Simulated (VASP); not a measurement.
The system is Ho2O.

```
CELL_PARAMETERS angstrom
2.83958 -1.64225 0.00000
2.83958 1.64225 0.00000
-1.89954 0.00000 12.16996
ATOMIC_POSITIONS crystal
Ho 0.87411 0.87411 0.63595
Ho 0.71615 0.71615 0.13427
Ho 0.12589 0.12589 0.36405
Ho 0.28385 0.28385 0.86573
O 0.42155 0.42155 0.24932
O 0.57845 0.57845 0.75068
```

The cell was generated, and may not be a known phase.

| Property | Result |
| --- | --- |
| Program | VASP 6.6.1 |
| Task | relaxation of cell and atoms |
| Functional | PBE |
| Potentials or basis | VASP PAW PBE potentials, release 64 (Ho_3, O), 4f in core |
| Cutoff | 600 eV |
| k mesh | 6 × 6 × 2 |
| Occupations | gaussian, width 0.2 eV |
| Spin | no spin polarisation |

At the start: pressure 8.2 GPa; volume 18.92 Å³/atom.

**Question.** How do energy, volume and symmetry change on relaxing?

**Answer.** Over 7 steps the energy falls by 98.0 meV/atom and the volume is 20.11 Å³/atom (+6.3 %); space group C2/m (No. 12, to 0.1 Å) before and after.

The path:
```tsv
step	energy change (eV)	largest force (eV/Å)	pressure (GPa)	volume (Å³)
1	0.0000	0.7829	8.19	113.50
2	-0.3662	0.3132	-5.57	129.91
3	-0.4478	0.0620	-2.15	124.53
4	-0.5678	0.1003	-0.76	121.92
5	-0.5861	0.1115	0.04	120.60
6	-0.5864	0.1121	0.18	120.37
7	-0.5880	0.0730	-0.10	120.69
```

Final structure:
```
CELL_PARAMETERS angstrom
3.01801 -1.74777 0.00202
3.01801 1.74777 0.00202
-2.01062 0.00000 11.43884
ATOMIC_POSITIONS crystal
Ho 0.87310 0.87310 0.63246
Ho 0.71533 0.71533 0.13240
Ho 0.12690 0.12690 0.36754
Ho 0.28467 0.28467 0.86760
O 0.42149 0.42149 0.24982
O 0.57851 0.57851 0.75018
```

Caveat: the k points lie up to 0.35 Å⁻¹ apart in the final cell, too coarse for converged energies and pressures of a metal; the run has no spin polarisation; the relaxation stopped at a loose force limit of 0.08 eV/Å, so its end isn't a converged minimum.

Time and hardware: the PBE cell relaxation behind this (6 atoms in its input) needed 6.5 min of wall time on one MPI rank of Intel Xeon 6975P-C (Granite Rapids). The command was `mpirun -np 1 vasp_std > vasp.out`. The host was shared with other jobs.
